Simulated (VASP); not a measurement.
**AlP (zincblende type): relaxation of cell and atoms with PBE**

The system is AlP (zincblende type).

```
CELL_PARAMETERS angstrom
0.00000 2.60861 2.60861
2.60861 0.00000 2.60861
2.60861 2.60861 0.00000
ATOMIC_POSITIONS crystal
Al 0.00000 0.00000 0.00000
P 0.25000 0.25000 0.25000
```

* Program: VASP 6.6.1
* Task: relaxation of cell and atoms
* Functional: PBE
* Potentials or basis: VASP PAW PBE potentials, release 64 (Al, P)
* Cutoff: 500 eV
* k mesh: 13 × 13 × 13
* Occupations: fermi-dirac, width 0.08 eV
* Spin: no spin polarisation
* Target pressure: 8.7 GPa
* Dipole correction: no
* Further INCAR settings: ALGO = Normal; EDIFF = 1e-07; IBRION = 2; EDIFFG = -0.005; NSW = 60; ISIF = 3

```yaml
Relaxed_volume: 19.10 Å³/atom
Relaxed_cell: a = 3.780 Å, b = 3.780 Å, c = 3.780 Å, α = 60.00°, β = 60.00°, γ = 60.00°
Space_group_after_relaxing_to_0.05_Å: F-43m (No. 216)
Energy_change_on_relaxing_the_enthalpy_is_what_falls: -112.8 meV/atom
Ionic_steps: 16
Pressure_after_relaxing: 8.7 GPa
Band_gap_on_the_k_mesh: 1.49 eV, indirect (least direct gap 3.70 eV)
```

The path:
```tsv
step	energy change (eV)	largest force (eV/Å)	pressure (GPa)	volume (Å³)
1	0.0000	0.0000	18.59	35.50
2	-0.3141	0.0000	0.58	41.43
3	-0.2285	0.0000	8.58	38.26
4	-0.2254	0.0000	8.75	38.20
5	-0.2254	0.0000	8.75	38.20
6	-0.2255	0.0000	8.75	38.20
7	-0.2255	0.0000	8.75	38.20
8	-0.2255	0.0000	8.75	38.20
9	-0.2255	0.0000	8.75	38.20
10	-0.2255	0.0000	8.75	38.20
11	-0.2255	0.0000	8.75	38.20
12	-0.2255	0.0000	8.75	38.20
13	-0.2255	0.0000	8.75	38.20
14	-0.2255	0.0000	8.75	38.20
15	-0.2256	0.0000	8.75	38.20
16	-0.2257	0.0000	8.74	38.20
```

Final structure:
```xyz
2
Lattice="0.0000 2.6732 2.6732 2.6732 0.0000 2.6732 2.6732 2.6732 0.0000" Properties=species:S:1:pos:R:3 pbc="T T T"
Al    0.0000    0.0000    0.0000
P     1.3366    1.3366    1.3366
```

Levels at points of the mesh, in eV from the valence-band top:
| k point | band 2 | band 3 | band 4 | band 5 | band 6 | band 7 |
| --- | --- | --- | --- | --- | --- | --- |
| (0.00, 0.00, 0.00) | 0.00 | 0.00 | 0.00 | 3.85 | 4.65 | 4.65 |

Run time: 79 s on 1 thread of AMD EPYC 9R45 96-Core Processor (Zen 5), on a shared host, peak memory 0.13 GiB.

Caveat: the cell is relaxed towards a set pressure, so the enthalpy falls and the energy may rise. A k mesh can miss the band edges.
